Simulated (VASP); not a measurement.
Al3Au5, 8 atoms in the cell. The structure is trigonal, space group R-3m (No. 166). The conventional cell has a = 5.971 Å, b = 5.971 Å, c = 13.322 Å, α = 90.00°, β = 90.00°, γ = 120.00°. Within 3.7 Å of Al (site symmetry 2/m) lie 8 Au at 2.81 to 2.99 Å and 4 Al at 2.99 Å. Within 3.7 Å of Au (site symmetry 2/m) lie 4 Al at 2.81 Å and 8 Au at 2.81 to 2.99 Å. Au (site symmetry -3m) has 6 Au at 2.81 Å and 6 Al at 2.99 Å within 3.7 Å. Within 3.7 Å of Au (site symmetry -3m) lie 6 Al at 2.81 Å and 6 Au at 2.99 Å. 

- Program: VASP 6.6.1
- Task: single point
- Functional: PBE
- Potentials or basis: VASP PAW PBE potentials, release 64 (Al, Au)
- Cutoff: 500 eV
- k mesh: 5 × 5 × 5
- Occupations: methfessel-paxton, width 0.1 eV
- Spin: no spin polarisation
- Dipole correction: no
- Further INCAR settings: ALGO = Normal; EDIFF = 1e-06; NBANDS = 42

Potentials or basis: VASP PAW PBE potentials, release 64 (Al, Au).

The run is started by

```bash
$ cat potpaw_PBE.64/Al/POTCAR potpaw_PBE.64/Au/POTCAR > POTCAR
$ mpirun -np 1 vasp_std > vasp.out
```

Hardware: 1 thread of Intel Xeon 8481C, on a shared host.

Task: How long does it take, and how much memory?

Result: Wall time 110 s on 1 thread of Intel Xeon 8481C, with other jobs on the host, peak memory 0.33 GiB. Counts: scf iterations 13, k points 19.
